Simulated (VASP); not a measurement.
Here is a VASP 6.6.1 calculation.

The input POSCAR:

```
SnTe
1.0
    0.0000000000      3.1666643540      3.1666643540
    3.1666643540      0.0000000000      3.1666643540
    3.1666643540      3.1666643540      0.0000000000
Sn Te
1 1
Direct
    0.0000000000      0.0000000000      0.0000000000
    0.5000000000      0.5000000000      0.5000000000
```

Contents of INCAR.step1:

```
SYSTEM = SnTe
PREC = Accurate ; ENCUT = 550
ISMEAR = 0 ; SIGMA = 0.01
LREAL = .False. ; LASPH = .True.
NELM = 120 ; NBANDS = 17
GGA = PE ; ALGO = Normal
EDIFF = 1E-5 ; LWAVE = .True.
LCHARG = .False. ; GGA_COMPAT = .False.
```

File INCAR.step2:

```
SYSTEM = SnTe
PREC = Accurate ; ENCUT = 550
EDIFF = 1E-6 ; ISMEAR = 0
SIGMA = 0.01 ; LREAL = .False.
LASPH = .True. ; NELM = 120
ALGO = Normal ; ISIF = 2
LWAVE = .False. ; LCHARG = .False.
METAGGA = R2SCAN ; LMIXTAU = .True.
LUSE_VDW = .True. ; IVDW_NL = 2
BPARAM = 11.95 ; CPARAM = 0.0093
NBANDS = 17 ; ISTART = 1
GGA_COMPAT = .False.
```

The input KPOINTS:

```
regular mesh
0
Gamma
  10 10 10
  0 0 0
```

Potentials or basis: VASP PAW PBE potentials, release 64 (Sn_d, Te).

Run with:

```bash
$ cat potpaw_PBE.64/Sn_d/POTCAR potpaw_PBE.64/Te/POTCAR > POTCAR
$ cp INCAR.step1 INCAR
$ mpirun -np 1 vasp_std > vasp.out
$ cp INCAR.step2 INCAR
$ mpirun -np 1 vasp_std > vasp.out
```

(1) What does it give for the band gap on the k mesh?

(2) What does it give for the pressure?

## Answers

(1) 0.05 eV.

(2) 0.1 GPa.

Caveat: semilocal functionals underestimate gaps, and a narrow one can read as zero; the PAW data sets were made with another functional, which shifts forces and pressure a little; spin-orbit coupling is left out, which moves the levels of the heavy elements.

Time and hardware: the VASP run behind this (2 atoms in its input) took 5.8 min on one MPI rank of AMD EPYC 7R43 (Zen 3). The host was shared with other jobs, which can slow a run.
